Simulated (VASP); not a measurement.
# ZrGe in VASP: single point with PBE

Aim: the single point of ZrGe with PBE.

Everything below comes from runs of VASP 6.6.1. Logs are shortened: lines on timing, memory, paths and dates and some standing lists are left out, and cuts for length are marked.

**1. The cell of the first run**

The cell holds a sheet with vacuum, 2 atoms: a = 3.746 Å, b = 3.746 Å, c = 23.800 Å, α = 90.00°, β = 90.00°, γ = 90.02°.

The cell was generated, and may not be a known phase.

**2. Single point, PBE**

Input file INCAR:

```
PREC     = Accurate       # precision mode
ENCUT    = 410            # plane-wave cutoff, eV
EDIFF    = 1E-6           # SCF threshold, eV
ISMEAR   = 0              # smearing method
SIGMA    = 0.1            # smearing width, eV
LREAL    = F              # projectors in reciprocal space
LASPH    = T              # aspherical terms in the spheres
NELM     = 120            # most SCF steps
ALGO     = Normal         # electronic algorithm
ISIF     = 2              # what is computed and relaxed
LWAVE    = F              # write WAVECAR
LCHARG   = F              # write CHGCAR
LDIPOL   = T            
IDIPOL   = 3            
DIPOL    = 0.5 0.5 0.294
GGA      = PE             # functional
NBANDS   = 20             # bands
GGA_COMPAT= F            
NELMDL   = -8
```

Input file KPOINTS:

```
Automatic mesh
0
Gamma
  4 4 1
```

Input file POSCAR:

```
ZrGe
1.0
    3.6979833071      0.5983816285      0.0000000000
   -0.5997144386      3.6977673947      0.0000000000
    0.0000000000      0.0000000000     23.8000000000
Zr Ge
1 1
Direct
    0.0000000000      0.0000000000      0.2941176471
    0.5000000000      0.5000000000      0.2941176471
```

Potentials or basis: VASP PAW PBE potentials, release 64 (Zr_sv, Ge_d).

Run with:

```bash
> cat potpaw_PBE.64/Zr_sv/POTCAR potpaw_PBE.64/Ge_d/POTCAR > POTCAR
> mpirun -np 1 vasp_std > vasp.out
```

OUTCAR:

```text
PREC = Accurate
   ENCUT = 410
   EDIFF = 1E-6
   ISMEAR = 0
   LREAL = F
   LASPH = T
   NELM = 120
   ISIF = 2
   GGA = PE
   NELMDL = -8

 ion  position               nearest neighbor table
   1  0.000  0.000  0.294-   2 2.65   2 2.65   2 2.65   2 2.65
   2  0.500  0.500  0.294-   1 2.65   1 2.65   1 2.65   1 2.65

  LATTYP: Found a base centered orthorhombic cell.
 ALAT       =     5.2968071903
 B/A-ratio  =     1.0003604909
 C/A-ratio  =     4.4932728614

  Lattice vectors:

 A1 = (   3.6979833071,   0.5983816285,   0.0000000000)
 A2 = (  -0.5997144386,   3.6977673947,   0.0000000000)
 A3 = (   0.0000000000,   0.0000000000,  23.8000000000)

Analysis of symmetry for initial positions (statically):
=====================================================================
 Subroutine PRICEL returns:
 Original cell was already a primitive cell.

 Routine SETGRP: Setting up the symmetry group for a
 base centered orthorhombic supercell.

 Subroutine GETGRP returns: Found  8 space group operations
 (whereof  4 operations were pure point group operations)
 out of a pool of  8 trial point group operations.

The static configuration has the point symmetry C_2v.
 The point group associated with its full space group is D_2h.

Analysis of symmetry for dynamics (positions and initial velocities):
=====================================================================
 Subroutine PRICEL returns:
 Original cell was already a primitive cell.

 Routine SETGRP: Setting up the symmetry group for a
 base centered orthorhombic supercell.

 Subroutine GETGRP returns: Found  8 space group operations
 (whereof  4 operations were pure point group operations)
 out of a pool of  8 trial point group operations.

The dynamic configuration has the point symmetry C_2v.
 The point group associated with its full space group is D_2h.

 Subroutine INISYM returns: Found  8 space group operations
 (whereof  4 operations are pure point group operations),
 and found     1 'primitive' translations

----------------------------------------------------------------------------------------

                                     Primitive cell

  volume of cell :     333.9887

  direct lattice vectors                    reciprocal lattice vectors
     3.697983307  0.598381628  0.000000000     0.263502491  0.042735584  0.000000000
    -0.599714439  3.697767395  0.000000000    -0.042640608  0.263517877  0.000000000
     0.000000000  0.000000000 23.800000000     0.000000000  0.000000000  0.042016807

  length of vectors
     3.746083436  3.746083436 23.800000000     0.266945486  0.266945486  0.042016807

  position of ions in fractional coordinates (direct lattice)
     0.000000000  0.000000000  0.294117647
     0.500000000  0.500000000  0.294117647

  ion indices of the primitive-cell ions
   primitive index   ion index
                 1           1
                 2           2

----------------------------------------------------------------------------------------

 KPOINTS: Automatic mesh

Automatic generation of k-mesh.
 Grid dimensions read from file:
 generate k-points for:    4    4    1

 Generating k-lattice:

  Cartesian coordinates                     Fractional coordinates (reciprocal lattice)
     0.065875623  0.010683896  0.000000000     0.250000000  0.000000000  0.000000000
    -0.010660152  0.065879469  0.000000000     0.000000000  0.250000000  0.000000000
     0.000000000  0.000000000  0.042016807     0.000000000  0.000000000  1.000000000

  Length of vectors
     0.066736372  0.066736372  0.042016807

  Shift w.r.t. Gamma in fractional coordinates (k-lattice)
     0.000000000  0.000000000  0.000000000

 Subroutine IBZKPT returns following result:
 ===========================================

 Found      7 irreducible k-points:

 Following reciprocal coordinates:
            Coordinates               Weight
  0.000000  0.000000  0.000000      1.000000
  0.250000  0.000000  0.000000      4.000000
  0.500000  0.000000  0.000000      2.000000
  0.250000  0.250000  0.000000      2.000000
  0.500000  0.250000  0.000000      4.000000
 -0.250000  0.250000  0.000000      2.000000
  0.500000  0.500000  0.000000      1.000000
   k-points           NKPTS =      7   k-points in BZ     NKDIM =      7   number of bands    NBANDS=     20
   number of dos      NEDOS =    301   number of ions     NIONS =      2
   total plane-waves  NPLWV = 125440
   dimension x,y,z NGX =    28 NGY =   28 NGZ =  160
   dimension x,y,z NGXF=    56 NGYF=   56 NGZF=  320
   ions per type =               1   1
   NGX,Y,Z   is equivalent  to a cutoff of  12.43, 12.43, 11.18 a.u.
   NGXF,Y,Z  is equivalent  to a cutoff of  24.85, 24.85, 22.35 a.u.
 SYSTEM =  unknown system
   PREC   = accura    normal or accurate (medium, high low for compatibility)
   ISTART =      0    job   : 0-new  1-cont  2-samecut
   ICHARG =      2    charge: 1-file 2-atom 10-const
   ISPIN  =      1    spin polarized calculation?
   LNONCOLLINEAR =      F non collinear calculations
   LSORBIT =      F    spin-orbit coupling
   LASPH  =      T    aspherical Exc in radial PAW
   ENCUT  =  410.0 eV  30.13 Ry    5.49 a.u.   6.18  6.18 39.29*2*pi/ulx,y,z
   NELM   =    120;   NELMIN=  2; NELMDL= -8     # of ELM steps
   EDIFF  = 0.1E-05   stopping-criterion for ELM
   LREAL  =      F    real-space projection
[... 7 lines left out ...]
   TEBEG  =    0.0;   TEEND  =   0.0 temperature during run
   PSTRESS=    0.0 pullay stress
   NELECT =      26.0000    total number of electrons
   NUPDOWN=      -1.0000    fix difference up-down
   EMIN   =  10.00;   EMAX   =-10.00  energy-range for DOS
   EFERMI =   0.00;   METHOD = LEGACY
   ISMEAR =     0;   SIGMA  =   0.10  broadening in eV -4-tet -1-fermi 0-gaus
   EFERMI_NEDOS =   21; number of points for ismear=-14 and -15
   IALGO  =     38    algorithm
   IMIX   =      4    mixing-type and parameters
     AMIX     =   0.40;   BMIX     =  1.00
     AMIX_MAG =   1.60;   BMIX_MAG =  1.00
  volume/ion in A,a.u.               =     166.99      1126.93
  Fermi-wavevector in a.u.,A,eV,Ry     =   0.699019  1.320953  6.648172  0.488627
  Thomas-Fermi vector in A             =   1.782782
   LORBIT       =      0    0 simple, 1 ext, 2 COOP (PROOUT), +10 PAW based schemes
   GGA     = PE    functional components
   LHFCALC =     F    Hartree Fock is set to
   AEXX    =    0.0000 exact exchange contribution
   IVDW    =     0    specifies the selected vdW correction
   LEPSILON=     F    determine dielectric tensor
   LRPA    =     F    only Hartree local field effects (RPA)
 non-spin polarized calculation
 Gauss-broadening in eV      SIGMA  =   0.10
  energy-cutoff  :      410.00
  volume of cell :      333.99
 maximum number of plane-waves:      6328
 NGX is ok and might be reduce to    28

 dipolmoment           0.000000      0.000000     -0.000000 electrons x Angstroem

 number of electron      25.9999987 magnetization

 dipolmoment           0.000000      0.000000      0.000001 electrons x Angstroem

 Free energy of the ion-electron system (eV)
  ---------------------------------------------------
  ext. energy  EPLUGINS =         0.00000000
  ---------------------------------------------------
  free energy    TOTEN  =       -12.29520182 eV

  energy without entropy =      -12.28614764  energy(sigma->0) =      -12.29067473

 E-fermi :  -2.2396     XC(G=0):  -2.0843

 val. band max:       -2.2887028443   @ k =   0.5000   0.5000   0.0000
 cond. band min:      -2.2370788605   @ k =   0.0000   0.0000   0.0000
 fundamental gap:      0.0516239838
 Fermi energy:        -2.2396381612

 k-point     1 :       0.0000    0.0000    0.0000
  band No.  band energies     occupation
      1     -51.7192      2.00000
      2     -30.1338      2.00000
      3     -29.5201      2.00000
      4     -29.5201      2.00000
      5     -25.8216      2.00000
      6     -25.7848      2.00000
      7     -25.7848      2.00000
      8     -25.7792      2.00000
      9     -25.7333      2.00000
     10     -11.1721      2.00000
     11      -3.6546      2.00000
     12      -3.1535      2.00000
     13      -2.2371      0.97113
     14      -0.8489      0.00000
     15      -0.8477      0.00000
     16      -0.7210      0.00000
     17      -0.2499      0.00000
     18      -0.2490      0.00000
     19       1.1892      0.00000
     20       1.1952      0.00000

 k-point     2 :       0.2500    0.0000    0.0000
  band No.  band energies     occupation
      1     -51.7155      2.00000
      2     -30.1296      2.00000
      3     -29.6002      2.00000
      4     -29.5334      2.00000
      5     -25.8089      2.00000
      6     -25.7845      2.00000
      7     -25.7844      2.00000
      8     -25.7436      2.00000
      9     -25.7243      2.00000
     10     -10.4751      2.00000
     11      -4.2939      2.00000
     12      -3.8912      2.00000
     13      -3.0778      2.00000
     14      -1.9103      0.00000
     15      -0.7335      0.00000
     16      -0.6387      0.00000
     17      -0.4431      0.00000
     18       1.7677      0.00000
     19       1.9341      0.00000
     20       2.3371      0.00000

 k-point     3 :       0.5000    0.0000    0.0000
  band No.  band energies     occupation
      1     -51.7119      2.00000
      2     -30.1254      2.00000
      3     -29.6785      2.00000
      4     -29.5464      2.00000
      5     -25.7971      2.00000
      6     -25.7842      2.00000
      7     -25.7840      2.00000
      8     -25.7153      2.00000
      9     -25.7082      2.00000
     10      -9.3932      2.00000
     11      -6.1063      2.00000
     12      -4.1319      2.00000
     13      -3.9894      2.00000
     14      -1.5075      0.00000
     15      -0.6113      0.00000
     16       0.6202      0.00000
     17       0.6532      0.00000
     18       2.0293      0.00000
     19       2.5674      0.00000
     20       3.8502      0.00000

 k-point     4 :       0.2500    0.2500    0.0000
  band No.  band energies     occupation
      1     -51.7122      2.00000
      2     -30.1245      2.00000
      3     -29.6117      2.00000
      4     -29.5779      2.00000
      5     -25.8134      2.00000
      6     -25.7867      2.00000
      7     -25.7841      2.00000
      8     -25.7374      2.00000
      9     -25.7185      2.00000
     10     -10.0952      2.00000
     11      -4.6674      2.00000
     12      -3.6685      2.00000
     13      -3.5604      2.00000
     14      -1.6450      0.00000
     15      -1.6247      0.00000
     16       0.5874      0.00000
     17       1.1720      0.00000
     18       1.5843      0.00000
     19       2.2725      0.00000
     20       2.3308      0.00000

 k-point     5 :       0.5000    0.2500    0.0000
  band No.  band energies     occupation
      1     -51.7089      2.00000
      2     -30.1193      2.00000
      3     -29.6556      2.00000
      4     -29.5894      2.00000
      5     -25.8073      2.00000
      6     -25.7863      2.00000
      7     -25.7862      2.00000
      8     -25.7409      2.00000
      9     -25.7126      2.00000
     10      -9.7112      2.00000
     11      -5.0315      2.00000
     12      -3.6716      2.00000
     13      -3.5443      2.00000
     14      -1.7029      0.00000
     15      -1.2855      0.00000
     16       0.7616      0.00000
     17       0.8541      0.00000
     18       2.0964      0.00000
     19       3.3379      0.00000
     20       3.5716      0.00000

 k-point     6 :      -0.2500    0.2500    0.0000
  band No.  band energies     occupation
      1     -51.7122      2.00000
      2     -30.1245      2.00000
      3     -29.6115      2.00000
      4     -29.5778      2.00000
      5     -25.8134      2.00000
      6     -25.7867      2.00000
      7     -25.7841      2.00000
      8     -25.7376      2.00000
      9     -25.7185      2.00000
     10     -10.0968      2.00000
     11      -4.6663      2.00000
     12      -3.6675      2.00000
     13      -3.5576      2.00000
     14      -1.6452      0.00000
     15      -1.6250      0.00000
     16       0.5855      0.00000
     17       1.1691      0.00000
     18       1.5894      0.00000
     19       2.2712      0.00000
     20       2.3302      0.00000

 k-point     7 :       0.5000    0.5000    0.0000
  band No.  band energies     occupation
      1     -51.7058      2.00000
      2     -30.1132      2.00000
      3     -29.6325      2.00000
      4     -29.6324      2.00000
      5     -25.8179      2.00000
      6     -25.7885      2.00000
      7     -25.7885      2.00000
      8     -25.7725      2.00000
      9     -25.7098      2.00000
     10      -9.9985      2.00000
     11      -3.3449      2.00000
     12      -3.3416      2.00000
     13      -2.2892      1.51662
     14      -2.2887      1.51224
     15      -1.1601      0.00000
     16      -1.0362      0.00000
     17       0.9773      0.00000
     18       1.7019      0.00000
     19       2.6236      0.00000
     20       3.7092      0.00000

------------------------ aborting loop because EDIFF is reached ----------------------------------------

 vacuum level on the upper side and lower side of the slab       (xc-potential included)        -0.004        -0.005

  FORCE on cell =-STRESS in cart. coord.  units (eV):
  Direction    XX          YY          ZZ          XY          YZ          ZX
  --------------------------------------------------------------------------------------
  -------------------------------------------------------------------------------------
  Total       -0.0271341     -0.0162976     -0.0760445      0.0162844      0.0000000      0.0000000
  in kB       -0.1301652     -0.0781813     -0.3647930      0.0781177      0.0000000      0.0000000
  external PRESSURE =      -0.1910465 kB  Pullay stress =       0.0000000 kB

 VOLUME and BASIS-vectors are now :
 -----------------------------------------------------------------------------
  energy-cutoff  :      410.00
  volume of cell :      333.99
      direct lattice vectors                 reciprocal lattice vectors
     3.697983307  0.598381628  0.000000000     0.263502491  0.042735584  0.000000000
    -0.599714439  3.697767395  0.000000000    -0.042640608  0.263517877  0.000000000
     0.000000000  0.000000000 23.800000000     0.000000000  0.000000000  0.042016807

 POSITION                                       TOTAL-FORCE (eV/Angst)
 -----------------------------------------------------------------------------------
      0.00000      0.00000      7.00000        -0.000000      0.000000     -0.000000
      1.54913      2.14807      7.00000         0.000000      0.000000      0.000000
 -----------------------------------------------------------------------------------
    total drift:                                0.000000      0.000000     -0.000003

  FREE ENERGIE OF THE ION-ELECTRON SYSTEM (eV)
  ---------------------------------------------------
  free  energy   TOTEN  =       -12.2952018232 eV

  energy  without entropy=      -12.2861476388  energy(sigma->0) =      -12.29067473

 vacuum level on the upper side and lower side of the slab         1.495         1.495
```

It took 59 s on 1 thread of Intel Xeon 8481C, shared host; peak memory 0.35 GiB.

What came out:

```
Free energy            : -12.2952 eV
Band gap on the k mesh : zero (bands 13 and 14 overlap by 0.05 eV)
```

Caveat: the k points lie up to 0.42 Å⁻¹ apart.

The gap in the log of VASP goes by the Fermi energy; the results here count the filled bands.